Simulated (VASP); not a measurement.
Ge3N4, 14 atoms in the cell. Symmetry: P6_3/m, No. 176, hexagonal system. The conventional cell has a = 8.044 Å, b = 8.044 Å, c = 3.111 Å, α = 90.00°, β = 90.00°, γ = 120.00°. Within 2.4 Å of Ge (site symmetry m) lie 4 N at 1.83 to 1.85 Å. Within 2.4 Å of N (site symmetry -6) lie 3 Ge at 1.83 Å. N (site symmetry m) has 3 Ge at 1.85 Å within 2.4 Å.  This cell differs from its parent crystal: uniaxial z strain +1.0%.

- Program: VASP 6.6.1
- Task: single point
- Functional: r2SCAN
- Potentials or basis: VASP PAW PBE potentials, release 64 (Ge_d, N)
- Cutoff: 660 eV
- k mesh: 6 × 6 × 8
- Occupations: gaussian, width 0.01 eV
- Spin: no spin polarisation
- Dipole correction: no
- Further INCAR settings: ALGO = Normal; EDIFF = 1e-06; NBANDS = 75

Potentials or basis: VASP PAW PBE potentials, release 64 (Ge_d, N).

Command:

```console
$ cat potpaw_PBE.64/Ge_d/POTCAR potpaw_PBE.64/N/POTCAR > POTCAR
$ cp INCAR.step1 INCAR
$ mpirun -np 4 vasp_std > vasp.out
$ cp INCAR.step2 INCAR
$ mpirun -np 4 vasp_std > vasp.out
```

Hardware: 4 MPI ranks on Intel(R) Xeon(R) 6975P-C (Granite Rapids), on a shared host.

**Question.** Estimate the wall time of this run.

**Answer.** It took 8.5 min on 4 MPI ranks on Intel(R) Xeon(R) 6975P-C (Granite Rapids), on a shared host, peak memory 0.72 GiB a rank. Counts: k points 40.
